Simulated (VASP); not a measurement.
A run of VASP 6.6.1 is set up as follows.

File INCAR:

```
PREC     = Accurate       # precision mode
ENCUT    = 600            # plane-wave cutoff, eV
EDIFF    = 1E-6           # SCF threshold, eV
ISMEAR   = 0              # smearing method
SIGMA    = 0.05           # smearing width, eV
LREAL    = F              # projectors in reciprocal space
LASPH    = T              # aspherical terms in the spheres
NELM     = 120            # most SCF steps
ALGO     = Normal         # electronic algorithm
ISIF     = 2              # what is computed and relaxed
LWAVE    = F              # write WAVECAR
LCHARG   = F              # write CHGCAR
GGA      = PS             # functional
NBANDS   = 7              # bands
GGA_COMPAT= F
```

KPOINTS

```
regular mesh
0
Gamma
  9 9 9
```

File POSCAR:

```
Mg
1.0
    0.0000000000      2.2464338968      2.2464338968
    2.2464338968      0.0000000000      2.2464338968
    2.2464338968      2.2464338968      0.0000000000
Mg
1
Direct
    0.0000000000      0.0000000000      0.0000000000
```

Potentials or basis: VASP PAW PBE potentials, release 64 (Mg).

Command:

```console
$ cat potpaw_PBE.64/Mg/POTCAR > POTCAR
$ mpirun -np 1 vasp_std > vasp.out
```

Q: Estimate the band gap on the k mesh.

A: Zero (bands 1 and 2 overlap by 1.41 eV).

Q: What does it give for the pressure?

A: 0.0 GPa.

Caveat: the PAW data sets were made with another functional, which shifts forces and pressure a little.

The PBEsol single point behind this needed 10 s of wall time on one MPI rank of Intel Xeon 8259CL. The host was shared with other jobs.
